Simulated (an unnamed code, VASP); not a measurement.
**Ge in VASP and in the unnamed code**

INCAR

```
ALGO = Normal
EDIFF = 1E-7
ENCUT = 520
GGA = CA
ISIF = 2
ISMEAR = 0
LASPH = T
LCHARG = F
LREAL = F
LWAVE = F
NBANDS = 21
NELM = 60
PREC = Accurate
SIGMA = 0.15
```

Contents of KPOINTS:

```
k-points
0
Gamma
  14 14 14
```

The input POSCAR:

```
Ge
1.0
    0.0000000000      2.8107124513      2.8107124513
    2.8107124513      0.0000000000      2.8107124513
    2.8107124513      2.8107124513      0.0000000000
Ge
2
Direct
    0.5116696391      0.4883303609      0.4883303609
    0.7383303609      0.7616696391      0.7616696391
```

Input for the unnamed code:

```yaml
crystal:
  lattice:
    - [0.0, 2.8107124513, 2.8107124513]
    - [2.8107124513, 0.0, 2.8107124513]
    - [2.8107124513, 2.8107124513, 0.0]
  atoms:
    - { symbol: Ge, position: [0.5116696391, 0.4883303609, 0.4883303609] }
    - { symbol: Ge, position: [0.7383303609, 0.7616696391, 0.7616696391] }
basis:
  ecutwfc: 420
kpoints:
  mp_grid: { grid: [14, 14, 14] }
hamiltonian:
  xc: lda
  pseudopotentials: { kind: paw, paw: { folder: soft_1 } }
scf:
  occupations: { method: gaussian, width: 0.15 }
output:
  forces: true
  stress: true
  eigenvalues: true
```

Change from the starting cell: mode 4 frozen in at -0.066 Å and mode 5 at +0.000 Å (largest displacements).

Alike in both runs: task single point; functional LDA; k mesh 14 × 14 × 14; occupations gaussian, width 0.15 eV; no spin polarisation.

|  | VASP | unnamed code |
| --- | --- | --- |
| version | VASP 6.6.1 | unnamed code |
| potentials or method | VASP PAW LDA potentials, release 64 (Ge_d), cutoff 520 eV | scalar-relativistic, plane waves, PAW |
| valence electrons in the cell | 28 | 28 |

```csv
,VASP,unnamed code,unnamed code less VASP
gap on the k mesh at the Fermi level (eV),none,none,-
pressure (GPa),0.8,0.6,-0.13
"traceless stress, the component that is largest in VASP (GPa)",-4.26,-4.20,+0.060
rms of the force components (eV/Å),0.842,0.836,-0.0059
```

LDA's correlation is that of Perdew and Zunger in VASP and of Perdew and Wang (1992) in the unnamed code. Atom by atom the forces differ by 0.006 eV/Å (rms over components). A gap of «none» marks a metal or a gap that the smearing closes.

How long it took:

|  | VASP | unnamed code |
| --- | --- | --- |
| wall time | not given | 5.3 s |
| run on | 1 core | 1 thread |
| processor | AMD EPYC 7R13 (Zen 3) | AMD EPYC 9R45 (Zen 5) |
| launch command | `mpirun -np 1 vasp_std > vasp.out` | `dft run input.yaml --threads 1 --pin off --max-ram 2048MiB --backend cpu --events-out ev --progress --plain --runs-dir out` |

Each run was timed once on a host shared with other jobs, which can slow it. A time includes anything else that the run computed. The unnamed code was a development build. These times show the scale of the cost.
